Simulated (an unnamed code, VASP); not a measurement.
# SnSe2 in VASP and in the unnamed code

```
Sn Se
1.0
     3.83905    0.00000    0.00000
    -1.91952    3.32471    0.00000
     0.00000    0.00000    6.01163
Sn Se
1 2
Direct
  0.00000 0.00000 0.00000
  0.33333 0.66667 0.26515
  0.66667 0.33333 0.73485
```

Alike in both runs: task relaxation of cell and atoms; functional PBE; dispersion D3(BJ); k mesh 12 × 12 × 6; no spin polarisation.

|  | VASP | unnamed code |
| --- | --- | --- |
| version | VASP 6.6.1 | unnamed code |
| potentials or method | VASP PAW PBE potentials, release 64 (Sn_d, Se) | scalar-relativistic, plane waves, PAW |
| plane-wave cutoff (eV) | 600 | 420 |
| occupations | gaussian, width 0.01 eV | fixed |
| valence electrons in the cell | 26 | 46 |

VASP gave:

| Quantity | Value |
| --- | --- |
| gap on the k mesh at the Fermi level, each at its own relaxed structure (eV) | 0.33 |
| relaxed volume (Å³/atom) | 25.59 |
| relaxed length of the cell vector where the two differ most in proportion (Å) | 3.841 |

Which values does the unnamed code return?

gap on the k mesh at the Fermi level, each at its own relaxed structure (eV): 0.35; relaxed volume (Å³/atom): 25.57; relaxed length of the cell vector where the two differ most in proportion (Å): 3.840.

VASP's potentials hold 26 valence electrons a cell and the unnamed code's 46, so a difference there can come from the potentials and not from the codes.

Cost of the runs:

- unnamed code: 73 s of wall time on 1 thread of an Intel Xeon Platinum 8375C (Ice Lake), started by `dft run input.yaml --threads 1 --pin off --max-ram 3072MiB --backend cpu --events-out ev --progress --plain --runs-dir out`.

Each time is that of a single run on a shared host, so it is rough. The unnamed code's time covers its whole relaxation, of 6 steps. The unnamed code was a development build.
